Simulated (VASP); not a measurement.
Wanted: the native input for a VASP 6.6.1 run.

```yaml
Task: single point
Functional: LDA
Potentials_or_basis: VASP PAW LDA potentials, release 64 (Mo_sv, S)
Cutoff: 500 eV
k_mesh: 8 × 8 × 8
Occupations: methfessel-paxton, width 0.05 eV
Spin: collinear spin
Starting_moments: "[1.0, 0.0, 0.0] μB"
Dipole_correction: no
Further_INCAR_settings: ALGO = Normal; EDIFF = 1e-06; NBANDS = 24
```

The structure of MoS2 lies in POSCAR:

```
MoS2
1.0
    1.5800000000      0.9122134253      6.1500000000
   -1.5800000000      0.9122134253      6.1500000000
    0.0000000000     -1.8244268506      6.1500000000
Mo S
1 2
Direct
    0.0035733908     -0.0006158814     -0.0028045973
    0.4205291095      0.4163806430      0.4141052382
    0.2533134997      0.2490652384      0.2469813591
```

This cell differs from its parent crystal: atoms moved at random.

One way to write it, as run:

INCAR

```
SYSTEM = MoS2
PREC = Accurate
ENCUT = 500
EDIFF = 1E-6
ISMEAR = 1
SIGMA = 0.05
LREAL = .False.
LASPH = .True.
NELM = 200
ALGO = Normal
ISIF = 2
LWAVE = .False.
LCHARG = .True.
ISPIN = 2
MAGMOM = 1 0 0
LORBIT = 11
LMAXMIX = 4
GGA = CA
LELF = .True.
LVHAR = .True.
NBANDS = 24
GGA_COMPAT = .False.
```

KPOINTS

```
regular mesh
0
Gamma
  8 8 8
  0 0 0
```

Potentials or basis: VASP PAW LDA potentials, release 64 (Mo_sv, S).

The run is started by

```bash
$ cat potpaw_LDA.64/Mo_sv/POTCAR potpaw_LDA.64/S/POTCAR > POTCAR
$ mpirun -np 1 vasp_std > vasp.out
```

It gave:

```
Pressure                                              : -2.5 GPa
Largest force                                         : 0.018 eV/Å
Band gap on the k mesh                                : 0.96 eV (least direct gap 2.03 eV)
Net moment                                            : 0.00 μB per cell
Valence electrons inside the program's atomic spheres : Mo 12.54; S 3.70
```

Caveat: the cell differs from its parent crystal (atoms moved at random).

Wall time 39 min on 1 thread of Oxide Virtual Turin-like Processor (shared host), peak memory 0.56 GiB.
